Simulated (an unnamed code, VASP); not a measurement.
**Ba2TeSe: VASP beside the unnamed code**

Contents of INCAR:

```
SYSTEM = Ba2TeSe
PREC = Accurate
ENCUT = 520
EDIFF = 1E-7
ISMEAR = 0
SIGMA = 0.01
LREAL = .False.
LASPH = .True.
NELM = 100
ALGO = Normal
ISIF = 2
LWAVE = .False.
LCHARG = .False.
GGA = PE
NBANDS = 24
```

Contents of KPOINTS:

```
regular mesh
0
Gamma
  6 6 6
  0 0 0
```

POSCAR

```
Ba2TeSe
1.0
    2.3974530581      1.3841701685      7.8602683382
   -2.3974530581      1.3841701685      7.8602683382
    0.0000000000     -2.7683403369      7.8602683382
Se Te Ba
1 1 2
Direct
    1.0000000000      0.0000000000      0.0000000000
    0.5000000000      0.5000000000      0.5000000000
    0.2548020654      0.2548020654      0.2548020654
    0.7451979346      0.7451979346      0.7451979346
```

Input for the unnamed code:

```yaml
crystal:
  lattice:
    - [2.3974530581, 1.3841701685, 7.8602683382]
    - [-2.3974530581, 1.3841701685, 7.8602683382]
    - [0.0, -2.7683403369, 7.8602683382]
  atoms:
    - { symbol: Se, position: [1.0, 0.0, 0.0] }
    - { symbol: Te, position: [0.5, 0.5, 0.5] }
    - { symbol: Ba, position: [0.2548020654, 0.2548020654, 0.2548020654] }
    - { symbol: Ba, position: [0.7451979346, 0.7451979346, 0.7451979346] }
kpoints:
  mp_grid: { grid: [6, 6, 6] }
hamiltonian:
  xc: pbe
scf:
  occupations: { method: fixed }
  n_extra_bands: 5
output:
  forces: true
  stress: true
  eigenvalues: true
```

Alike in both runs: task single point; functional PBE; k mesh 6 × 6 × 6; no spin polarisation.

|  | VASP | unnamed code |
| --- | --- | --- |
| version | VASP 6.6.1 | unnamed code |
| potentials or method | VASP PAW PBE potentials, release 64 (Se, Te, Ba_sv) | plane waves, PAW |
| plane-wave cutoff (eV) | 520 | 420 |
| occupations | gaussian, width 0.01 eV | fixed |
| valence electrons in the cell | 32 | 52 |

VASP gave:

* gap on the k mesh at the Fermi level (eV): 1.57
* pressure (GPa): 1.5
* rms of the force components (eV/Å): 0.006

Q: What did the unnamed code give for the same quantities?

A: gap on the k mesh at the Fermi level (eV): 1.66; pressure (GPa): 1.0; rms of the force components (eV/Å): 0.007.

Atom by atom the forces differ by 0.001 eV/Å (rms over components). VASP's potentials hold 32 valence electrons a cell and the unnamed code's 52, so a difference there can come from the potentials and not from the codes.

Neither program's run includes spin-orbit coupling.

Cost of the runs:

|  | VASP | unnamed code |
| --- | --- | --- |
| wall time | not given | 4.3 s |
| run on | 1 core | 2 threads |
| processor | Intel Xeon Platinum 8488C (Sapphire Rapids) | Arm Neoverse V1 |
| launch command | `mpirun -np 1 vasp_std > vasp.out` | `dft run input.yaml --threads 2 --pin off --max-ram 2764MiB --backend cpu --events-out ev --progress --plain --runs-dir out` |

Each time is that of a single run on a host shared with other jobs, which can slow it. A run may also have computed things that aren't shown. The unnamed code was a development build.
